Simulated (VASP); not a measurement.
A run of VASP 6.6.1 is set up as follows.

File INCAR:

```
PREC = Accurate
ENCUT = 520
EDIFF = 1E-6
ISMEAR = -1
SIGMA = 0.05
LREAL = False
LASPH = True
NELM = 150
ALGO = Normal
ISIF = 2
LWAVE = False
LCHARG = True
LMAXMIX = 4
LDAU = True
LDAUTYPE = 2
LDAUL = 2 -1
LDAUU = 6 0
LDAUJ = 0 0
LDAUPRINT = 1
GGA = PS
LELF = True
LVHAR = True
NBANDS = 26
```

Contents of KPOINTS:

```
regular mesh
0
Gamma
  11 11 11
```

POSCAR

```
NbAs
1.0
   -1.7258500000      1.7258500000      5.8400000000
    1.7258500000     -1.7258500000      5.8400000000
    1.7258500000      1.7258500000     -5.8400000000
Nb As
2 2
Direct
    0.5000000000      0.0000000000      0.5000000000
    0.7500000000      0.7500000000      0.0000000000
    0.9160000000      0.4160000000      0.5000000000
    0.1660000000      0.1660000000      0.0000000000
```

Potentials or basis: VASP PAW PBE potentials, release 64 (Nb_sv, As).

The run is started by

```console
$ cat potpaw_PBE.64/Nb_sv/POTCAR potpaw_PBE.64/As/POTCAR > POTCAR
$ mpirun -np 1 vasp_std > vasp.out
```

Estimate the band gap on the k mesh.

zero (bands 18 and 19 overlap by 0.02 eV).

What does it give for the pressure?

5.6 GPa.

Forces on the atoms (eV/Å):
```
Nb   0.000  0.000 -0.307
Nb   0.000  0.000 -0.307
As   0.000  0.000  0.307
As   0.000  0.000  0.307
```

Caveat: the cell stands under pressure; the PAW data sets were made with another functional, which shifts forces and pressure a little; U without spin polarisation on a metal has little footing; the U is typed as a test and isn't derived for this compound.

The PBEsol+U single point behind this (4 atoms in its input) needed 8.7 min of wall time on one MPI rank of Intel Xeon Platinum 8488C (Sapphire Rapids). The host was shared with other jobs, which can slow a run.
